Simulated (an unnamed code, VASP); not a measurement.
# Two plane-wave programs on HfB2

```
CELL_PARAMETERS angstrom
3.14599 0.00000 0.00000
-1.57299 2.72450 0.00000
0.00000 0.00000 3.48509
ATOMIC_POSITIONS crystal
Hf 0.00000 0.00000 0.00000
B 0.33333 0.66667 0.50000
B 0.66667 0.33333 0.50000
```

Alike in both runs: task single point; functional PBE; k mesh 18 × 18 × 14; occupations gaussian, width 0.1 eV; no spin polarisation.

```csv
,VASP,unnamed code
version,VASP 6.6.1,unnamed code
potentials or method,"VASP PAW PBE potentials, release 64 (Hf_pv, B)","scalar-relativistic, plane waves, PAW"
plane-wave cutoff (eV),520,420
valence electrons in the cell,16,32
```

```csv
,VASP,unnamed code,unnamed code less VASP
gap on the k mesh at the Fermi level (eV),none,none,-
pressure (GPa),-0.4,0.0,+0.38
"traceless stress, the component that is largest in VASP (GPa)",0.18,0.00,-0.185
```

A gap of «none» marks a metal or a gap that the smearing closes. With one functional, cell and mesh, what is left measures potentials, basis and numerics. VASP's potentials hold 16 valence electrons a cell and the unnamed code's 32, so a difference there can come from the potentials and not from the codes.

Spin-orbit coupling is off throughout.

Run times:

|  | VASP | unnamed code |
| --- | --- | --- |
| wall time | not given | 39 s |
| run on | 1 core | 1 thread |
| processor | Intel Xeon Platinum 8488C (Sapphire Rapids) | Arm Neoverse V1 |
| launch command | `mpirun -np 1 vasp_std > vasp.out` | `dft run input.yaml --threads 1 --pin off --max-ram 2560MiB --backend cpu --events-out ev --progress --plain --runs-dir out` |

Each time is that of a single run on a shared host, so it is rough. A time includes anything else that the run computed. The unnamed code was a development build. These times show the scale of the cost.
